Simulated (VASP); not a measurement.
# Sn4O7 (a cell with a defect) in VASP: single point with PBE+D3(BJ)

Aim: the single point of Sn4O7 (a cell with a defect) with PBE+D3(BJ).

Program: VASP 6.6.1. These are calculated values, not measurements. Logs are shortened: lines on timing, memory, paths and dates and some standing lists are left out, and cuts for length are marked.

## (1) The cell of the first run

The cell holds a defect, 11 atoms: a = 5.692 Å, b = 5.692 Å, c = 5.692 Å, α = 69.33°, β = 69.33°, γ = 69.33°.

## (2) Single point, PBE+D3(BJ) (atoms taken out)

The input, INCAR:

```
SYSTEM = Sn4O7
PREC = Accurate
ENCUT = 520
EDIFF = 1E-6
ISMEAR = 0
SIGMA = 0.05
LREAL = .False.
LASPH = .True.
NELM = 80
ALGO = Normal
ISIF = 2
LWAVE = .False.
LCHARG = .False.
GGA = PE
IVDW = 12
NELECT = 96.0
NBANDS = 60
KPAR = 4
```

The input, KPOINTS:

```
regular mesh
0
Gamma
  6 6 6
  0 0 0
```

The input, POSCAR:

```
Sn4O7
1.0
   -3.2376496260     -1.8692578831      4.2923370236
    3.2376496260     -1.8692578831      4.2923370236
    0.0000000000      3.7385157663      4.2923370236
Sn O
4 7
Direct
    0.5000000000      0.5000000000      0.5000000000
    0.0000000000      0.0000000000      0.5000000000
    0.0000000000      0.5000000000      0.0000000000
    0.5000000000      0.0000000000      0.0000000000
    0.7436146560      0.7436146560      0.2436146560
    0.7436146560      0.2436146560      0.7436146560
    0.2436146560      0.7436146560      0.7436146560
    0.7563853440      0.7563853440      0.7563853440
    0.2563853440      0.2563853440      0.7563853440
    0.2563853440      0.7563853440      0.2563853440
    0.8965671045      0.2714089218      0.2522077849
```

Potentials or basis: VASP PAW PBE potentials, release 64 (Sn_d, O).

On the command line:

```bash
$ cat potpaw_PBE.64/Sn_d/POTCAR potpaw_PBE.64/O/POTCAR > POTCAR
$ mpirun -np 4 vasp_std > vasp.out
```

OUTCAR:

```text
SYSTEM = Sn4O7
   PREC = Accurate
   ENCUT = 520
   EDIFF = 1E-6
   ISMEAR = 0
   LREAL = .False.
   LASPH = .True.
   NELM = 80
   ISIF = 2
   GGA = PE
   IVDW = 12
   NELECT = 96.0
 IVDW          = 12

 ion  position               nearest neighbor table
   1  0.500  0.500  0.500-   6 2.12   7 2.12  10 2.12   9 2.12   5 2.12  11 2.40   2 3.24   2 3.24
                             3 3.24   4 3.24   4 3.24   3 3.24
   2  0.000  0.000  0.500-  11 1.77   7 2.12  10 2.12   6 2.12   8 2.12   1 3.24   1 3.24   3 3.24
                             3 3.24   4 3.24   4 3.24
   3  0.000  0.500  0.000-  11 1.65   8 2.12   9 2.12   5 2.12   7 2.12   4 3.24   4 3.24   2 3.24
                             1 3.24   1 3.24   2 3.24
   4  0.500  0.000  0.000-   5 2.12   8 2.12   9 2.12   6 2.12  10 2.12   3 3.24   3 3.24   1 3.24
                             1 3.24   2 3.24   2 3.24
   5  0.744  0.744  0.244-   3 2.12   4 2.12   1 2.12
   6  0.744  0.244  0.744-   1 2.12   2 2.12   4 2.12
   7  0.244  0.744  0.744-   1 2.12   2 2.12   3 2.12
   8  0.756  0.756  0.756-   3 2.12   4 2.12   2 2.12
   9  0.256  0.256  0.756-   3 2.12   4 2.12   1 2.12
  10  0.256  0.756  0.256-   1 2.12   2 2.12   4 2.12
  11  0.897  0.271  0.252-   3 1.65   2 1.77   1 2.40

  LATTYP: Found a trigonal (rhomboedric) cell.
 ALAT       =     5.6921575223
 COS(alpha) =     0.3529529344

  Lattice vectors:

 A1 = (  -3.2376496260,  -1.8692578831,   4.2923370236)
 A2 = (   3.2376496260,  -1.8692578831,   4.2923370236)
 A3 = (   0.0000000000,   3.7385157663,   4.2923370236)

Analysis of symmetry for initial positions (statically):
=====================================================================
 Subroutine PRICEL returns:
 Original cell was already a primitive cell.

 Routine SETGRP: Setting up the symmetry group for a
 trigonal (rhombohedral) supercell.

 Subroutine GETGRP returns: Found  1 space group operations
 (whereof  1 operations were pure point group operations)
 out of a pool of 12 trial point group operations.

The static configuration has the point symmetry C_1 .

Analysis of symmetry for dynamics (positions and initial velocities):
=====================================================================
 Subroutine PRICEL returns:
 Original cell was already a primitive cell.

 Routine SETGRP: Setting up the symmetry group for a
 trigonal (rhombohedral) supercell.

 Subroutine GETGRP returns: Found  1 space group operations
 (whereof  1 operations were pure point group operations)
 out of a pool of 12 trial point group operations.

The dynamic configuration has the point symmetry C_1 .

 Subroutine INISYM returns: Found  1 space group operations
 (whereof  1 operations are pure point group operations),
 and found     1 'primitive' translations

----------------------------------------------------------------------------------------

                                     Primitive cell

  volume of cell :     155.8634

  direct lattice vectors                    reciprocal lattice vectors
    -3.237649626 -1.869257883  4.292337024    -0.154433017 -0.089161944  0.077657773
     3.237649626 -1.869257883  4.292337024     0.154433017 -0.089161944  0.077657773
     0.000000000  3.738515766  4.292337024     0.000000000  0.178323888  0.077657773

  length of vectors
     5.692157522  5.692157522  5.692157522     0.194499714  0.194499714  0.194499714

  position of ions in fractional coordinates (direct lattice)
     0.500000000  0.500000000  0.500000000
     1.000000000  1.000000000  0.500000000
     1.000000000  0.500000000  1.000000000
     0.500000000  1.000000000  1.000000000
     0.743614656  0.743614656  0.243614656
     0.743614656  0.243614656  0.743614656
     0.243614656  0.743614656  0.743614656
     0.756385344  0.756385344  0.756385344
     0.256385344  0.256385344  0.756385344
     0.256385344  0.756385344  0.256385344
     0.896567105  0.271408922  0.252207785

  ion indices of the primitive-cell ions
   primitive index   ion index
                 1           1
                 2           2
                 3           3
                 4           4
                 5           5
                 6           6
                 7           7
                 8           8
                 9           9
                10          10
                11          11

----------------------------------------------------------------------------------------

 KPOINTS: regular mesh

Automatic generation of k-mesh.
 Grid dimensions read from file:
 generate k-points for:    6    6    6

 Generating k-lattice:

  Cartesian coordinates                     Fractional coordinates (reciprocal lattice)
    -0.025738836 -0.014860324  0.012942962     0.166666667 -0.000000000 -0.000000000
     0.025738836 -0.014860324  0.012942962    -0.000000000  0.166666667 -0.000000000
     0.000000000  0.029720648  0.012942962     0.000000000  0.000000000  0.166666667

  Length of vectors
     0.032416619  0.032416619  0.032416619

  Shift w.r.t. Gamma in fractional coordinates (k-lattice)
     0.000000000  0.000000000  0.000000000

 Subroutine IBZKPT returns following result:
 ===========================================

 Found    112 irreducible k-points:

 Following reciprocal coordinates:
            Coordinates               Weight
  0.000000  0.000000  0.000000      1.000000
  0.166667  0.000000  0.000000      2.000000
  0.000000  0.166667  0.000000      2.000000
  0.000000  0.000000  0.166667      2.000000
  0.333333  0.000000  0.000000      2.000000
  0.000000  0.333333  0.000000      2.000000
[... 16 lines left out ...]
 -0.166667  0.500000  0.000000      2.000000
  0.166667  0.000000  0.500000      2.000000
 [... further k-points ...]
   k-points           NKPTS =    112   k-points in BZ     NKDIM =    112   number of bands    NBANDS=     60
   number of dos      NEDOS =    301   number of ions     NIONS =     11
   total plane-waves  NPLWV =  74088
   dimension x,y,z NGX =    42 NGY =   42 NGZ =   42
   dimension x,y,z NGXF=    84 NGYF=   84 NGZF=   84
   ions per type =               4   7
   NGX,Y,Z   is equivalent  to a cutoff of  12.27, 12.27, 12.27 a.u.
   NGXF,Y,Z  is equivalent  to a cutoff of  24.53, 24.53, 24.53 a.u.
 SYSTEM =  Sn4O7
   PREC   = accura    normal or accurate (medium, high low for compatibility)
   ISTART =      0    job   : 0-new  1-cont  2-samecut
   ICHARG =      2    charge: 1-file 2-atom 10-const
   ISPIN  =      1    spin polarized calculation?
   LNONCOLLINEAR =      F non collinear calculations
   LSORBIT =      F    spin-orbit coupling
   LASPH  =      T    aspherical Exc in radial PAW
   ENCUT  =  520.0 eV  38.22 Ry    6.18 a.u.  10.58 10.58 10.58*2*pi/ulx,y,z
   NELM   =     80;   NELMIN=  2; NELMDL= -5     # of ELM steps
   EDIFF  = 0.1E-05   stopping-criterion for ELM
   LREAL  =      F    real-space projection
   EDIFFG = 0.1E-04   stopping-criterion for IOM
   NSW    =      0    number of steps for IOM
   IBRION =     -1    ionic relax: 0-MD 1-quasi-New 2-CG
   NFREE  =      0    steps in history (QN), initial steepest desc. (CG)
   ISIF   =      2    stress and relaxation
   ISYM   =      2    0-nonsym 1-usesym 2-fastsym
   POTIM  = 0.5000    time-step for ionic-motion
   TEBEG  =    0.0;   TEEND  =   0.0 temperature during run
   PSTRESS=    0.0 pullay stress
   NELECT =      96.0000    total number of electrons
   NUPDOWN=      -1.0000    fix difference up-down
   EMIN   =  10.00;   EMAX   =-10.00  energy-range for DOS
   EFERMI =   0.00;   METHOD = LEGACY
   ISMEAR =     0;   SIGMA  =   0.05  broadening in eV -4-tet -1-fermi 0-gaus
   EFERMI_NEDOS =   21; number of points for ismear=-14 and -15
   IALGO  =     38    algorithm
   IMIX   =      4    mixing-type and parameters
     AMIX     =   0.40;   BMIX     =  1.00
     AMIX_MAG =   1.60;   BMIX_MAG =  1.00
  volume/ion in A,a.u.               =      14.17        95.62
  Fermi-wavevector in a.u.,A,eV,Ry     =   1.392891  2.632183 26.397288  1.940146
  Thomas-Fermi vector in A             =   2.516590
   LORBIT       =      0    0 simple, 1 ext, 2 COOP (PROOUT), +10 PAW based schemes
   GGA     = PE    functional components
   LHFCALC =     F    Hartree Fock is set to
   AEXX    =    0.0000 exact exchange contribution
   IVDW    =    12    specifies the selected vdW correction
   LEPSILON=     F    determine dielectric tensor
   LRPA    =     F    only Hartree local field effects (RPA)
 non-spin polarized calculation
 Gauss-broadening in eV      SIGMA  =   0.05
  energy-cutoff  :      520.00
  volume of cell :      155.86
 maximum number of plane-waves:      4214
   NGX = 21   NGY = 21   NGZ = 21

 number of electron      95.9999998 magnetization

 Free energy of the ion-electron system (eV)
  ---------------------------------------------------
  ext. energy  EPLUGINS =         0.00000000
  ---------------------------------------------------
  free energy    TOTEN  =       -73.08653213 eV

  energy without entropy =      -73.08635335  energy(sigma->0) =      -73.08644274

 E-fermi :   4.9502     XC(G=0): -10.0808

 val. band max:        4.8756005537   @ k =   0.0000  -0.1667   0.1667
 cond. band min:       4.9904804518   @ k =   0.0000   0.0000   0.0000
 fundamental gap:      0.1148798981
 Fermi energy:         4.9501658153

 k-point     1 :       0.0000    0.0000    0.0000
  band No.  band energies     occupation
      1     -18.2852      2.00000
      2     -16.2113      2.00000
      3     -16.0647      2.00000
      4     -15.8142      2.00000
      5     -15.7721      2.00000
      6     -15.5044      2.00000
[... 52 lines left out ...]
     59      14.1634      0.00000
     60      14.3352      0.00000

 k-point     2 :       0.1667    0.0000    0.0000
  band No.  band energies     occupation
      1     -18.2814      2.00000
      2     -16.1732      2.00000
      3     -16.0316      2.00000
      4     -15.8105      2.00000
      5     -15.7628      2.00000
      6     -15.5025      2.00000
[... 1383 lines left out ...]
      4     -15.8721      2.00000
      5     -15.6966      2.00000
      6     -15.6291      2.00000
[... 52 lines left out ...]
     59      13.9671      0.00000
     60      14.5891      0.00000

 [... further k-points ...]

------------------------ aborting loop because EDIFF is reached ----------------------------------------

 Edisp (eV)   -2.20161

 E8    (eV) :    -0.8900

  FORCE on cell =-STRESS in cart. coord.  units (eV):
  Direction    XX          YY          ZZ          XY          YZ          ZX
  --------------------------------------------------------------------------------------
  -------------------------------------------------------------------------------------
  Total     -10.40082     4.41665   -24.84873    -8.00607    -2.49785     0.29942
  in kB    -106.91383    45.40040  -255.42926   -82.29730   -25.67635     3.07785
  external pressure =     -105.65 kB  Pullay stress =        0.00 kB

 VOLUME and BASIS-vectors are now :
 -----------------------------------------------------------------------------
  energy-cutoff  :      520.00
  volume of cell :      155.86
      direct lattice vectors                 reciprocal lattice vectors
    -3.237649626 -1.869257883  4.292337024    -0.154433017 -0.089161944  0.077657773
     3.237649626 -1.869257883  4.292337024     0.154433017 -0.089161944  0.077657773
     0.000000000  3.738515766  4.292337024     0.000000000  0.178323888  0.077657773

 POSITION                                       TOTAL-FORCE (eV/Angst)
 -----------------------------------------------------------------------------------
      0.00000      0.00000      6.43851         0.776795      0.407483      2.432896
      0.00000      1.86926      2.14617        -5.422578      7.748994      0.597692
      1.61882     -0.93463      2.14617         5.476884    -14.830578      2.110726
     -1.61882     -0.93463      2.14617        -2.712855     -1.530996     -1.807988
      0.00000     -1.86926      7.42937         0.958800      0.301976      0.228739
     -1.61882      0.93463      7.42937         0.545415      0.253812      0.064770
      1.61882      0.93463      7.42937        -0.108235     -0.047869      0.179927
      0.00000      0.00000      9.73998         0.163733     -0.014464      0.133714
      0.00000      1.86926      5.44765        -0.440413      0.395120      0.210095
      1.61882     -0.93463      5.44765         0.367657     -0.530112      0.215185
     -2.02404     -1.24037      6.09591         0.394798      7.846635     -4.365756
 -----------------------------------------------------------------------------------
    total drift:                                0.000274      0.001497     -0.000513

  FREE ENERGIE OF THE ION-ELECTRON SYSTEM (eV)
  ---------------------------------------------------
  free  energy   TOTEN  =       -75.2881465354 eV

  energy  without entropy=      -75.2879677570  energy(sigma->0) =      -75.28805715
```

It took 8.5 min on 4 MPI ranks of Oxide Virtual Turin-like, shared host; peak memory 0.75 GiB.

What came out:

| Item | Value |
| --- | --- |
| Free energy | -75.2881 eV |
| Largest force | 15.950 eV/Å |
| Dispersion energy per atom | -0.200 eV |

Forces in eV/Å, atoms in the order of the input:
```
Sn    0.777   0.407   2.433
Sn   -5.423   7.749   0.598
Sn    5.477 -14.831   2.111
Sn   -2.713  -1.531  -1.808
O     0.959   0.302   0.229
O     0.545   0.254   0.065
O    -0.108  -0.048   0.180
O     0.164  -0.014   0.134
O    -0.440   0.395   0.210
O     0.368  -0.530   0.215
O     0.395   7.847  -4.366
```

Levels at points of the mesh, in eV from the Fermi level:
| k point | band 45 | band 46 | band 47 | band 48 | band 49 | band 50 | band 51 | band 52 |
| --- | --- | --- | --- | --- | --- | --- | --- | --- |
| (0.00, 0.00, 0.00) | -0.93 | -0.61 | -0.54 | -0.23 | 0.04 | 3.12 | 3.85 | 4.61 |
| (0.50, 0.00, 0.00) | -1.01 | -0.66 | -0.53 | -0.15 | 1.38 | 2.85 | 3.61 | 4.97 |
| (0.00, 0.50, 0.00) | -0.88 | -0.81 | -0.55 | -0.09 | 1.44 | 2.67 | 3.97 | 4.36 |
| (0.00, 0.00, 0.50) | -0.87 | -0.79 | -0.57 | -0.10 | 1.46 | 2.67 | 3.81 | 4.54 |
| (0.50, 0.50, 0.00) | -1.43 | -1.23 | -0.67 | -0.31 | 1.88 | 2.92 | 3.83 | 4.40 |
| (0.50, 0.00, 0.50) | -1.44 | -1.20 | -0.65 | -0.34 | 1.86 | 2.91 | 3.96 | 4.29 |
| (0.00, 0.50, 0.50) | -1.28 | -0.99 | -0.62 | -0.26 | 1.75 | 2.87 | 3.65 | 4.56 |
| (0.50, 0.50, 0.50) | -1.41 | -1.36 | -1.24 | -1.23 | 1.38 | 3.05 | 4.02 | 4.72 |

Caveat: the cell carries a net charge on a neutralising background, which shifts energy and pressure; the cell differs from its parent crystal (atoms taken out); the cell is charged against a uniform background, so pressure and absolute levels hang on convention; spin-orbit coupling is left out, which moves the levels of the heavy elements.
